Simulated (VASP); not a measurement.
Wanted: the native input for a VASP 6.6.1 run.

```yaml
Task: single point
Functional: PBE
Potentials_or_basis: VASP PAW PBE potentials, release 64 (W_sv, Ge_d)
Cutoff: 500 eV
k_mesh: 14 × 14 × 14
Occupations: fermi-dirac, width 0.08 eV
Spin: no spin polarisation
Dipole_correction: no
Further_INCAR_settings: ALGO = Normal; EDIFF = 1e-06; NBANDS = 21
```

The structure of GeW (rocksalt type) lies in POSCAR:

```
GeW
1.0
    0.0000000000      2.3183855359      2.3183855359
    2.3183855359      0.0000000000      2.3183855359
    2.3183855359      2.3183855359      0.0000000000
W Ge
1 1
Direct
    0.0000000000      0.0000000000      0.0000000000
    0.5000000000      0.5000000000      0.5000000000
```

These files were run (other wordings do the same):

INCAR

```
  PREC = Accurate
  ENCUT = 500
  EDIFF = 1E-6
  ISMEAR = -1
  SIGMA = 0.08
  LREAL = False
  LASPH = True
  NELM = 120
  ALGO = Normal
  ISIF = 2
  LWAVE = False
  LCHARG = False
  GGA = PE
  NBANDS = 21
  GGA_COMPAT = False
```

KPOINTS

```
Automatic mesh
0
Gamma
  14 14 14
```

Potentials or basis: VASP PAW PBE potentials, release 64 (W_sv, Ge_d).

The run is started by

```console
$ cat potpaw_PBE.64/W_sv/POTCAR potpaw_PBE.64/Ge_d/POTCAR > POTCAR
$ mpirun -np 1 vasp_std > vasp.out
```

Results of the run:

| Item | Value |
| --- | --- |
| Pressure | 111.8 GPa |
| Band gap on the k mesh | zero (bands 14 and 15 overlap by 3.01 eV) |

Caveat: the cell stands under pressure; spin-orbit coupling is left out, which moves the levels of the heavy elements.

It took 42 s on 1 thread of Intel(R) Xeon(R) Processor (Emerald Rapids), on a shared host, peak memory 0.18 GiB.
